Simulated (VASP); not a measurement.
Crystal: Be4ZnSe.

```
Be Zn Se
1.0
     0.00000    3.34387    3.34387
     3.34387    0.00000    3.34387
     3.34387    3.34387    0.00000
Be Zn Se
4 1 1
Cartesian
  5.8573 4.1743 4.1743
  4.1743 4.1743 5.8573
  5.8573 5.8573 5.8573
  4.1743 5.8573 4.1743
  1.6719 1.6719 1.6719
  3.3439 3.3439 3.3439
```

The cell was generated, and may not be a known phase.

```yaml
Program: VASP 6.6.1
Task: relaxation of cell and atoms
Functional: PBE
Potentials_or_basis: VASP PAW PBE potentials, release 64 (Be, Zn, Se)
Cutoff: 600 eV
k_mesh: 4 × 4 × 4
Occupations: gaussian, width 0.2 eV
Spin: no spin polarisation
```

At the start: pressure -6.6 GPa; volume 12.46 Å³/atom.

How do energy, volume and symmetry change on relaxing?

Over 3 steps the energy falls by 22.7 meV/atom and the volume is 11.48 Å³/atom (-7.9 %); space group F-43m (No. 216, to 0.1 Å) before and after.

The path:
```
step  energy change (eV)  largest force (eV/Å)  pressure (GPa)  volume (Å³)
   1              0.0000                0.2426           -6.56        74.78
   2             -0.1351                0.0900           -0.60        69.39
   3             -0.1363                0.0716            0.08        68.89
```

Final structure:
```xyz
6
Lattice="0.0000 3.2536 3.2536 3.2536 0.0000 3.2536 3.2536 3.2536 0.0000" Properties=species:S:1:pos:R:3 pbc="T T T"
Be    5.7064    4.0544    4.0544
Be    4.0544    4.0544    5.7064
Be    5.7064    5.7064    5.7064
Be    4.0544    5.7064    4.0544
Zn    1.6268    1.6268    1.6268
Se    3.2536    3.2536    3.2536
```

Caveat: the k points lie up to 0.42 Å⁻¹ apart in the final cell, too coarse for converged energies and pressures of a metal; the relaxation stopped at a loose force limit of 0.08 eV/Å, so its end isn't a converged minimum.

The PBE cell relaxation behind this (6 atoms in its input) took 62 s on one MPI rank of Intel Xeon (Emerald Rapids). The command was `mpirun -np 1 vasp_std > vasp.out`. The host was shared, so the time is rough.
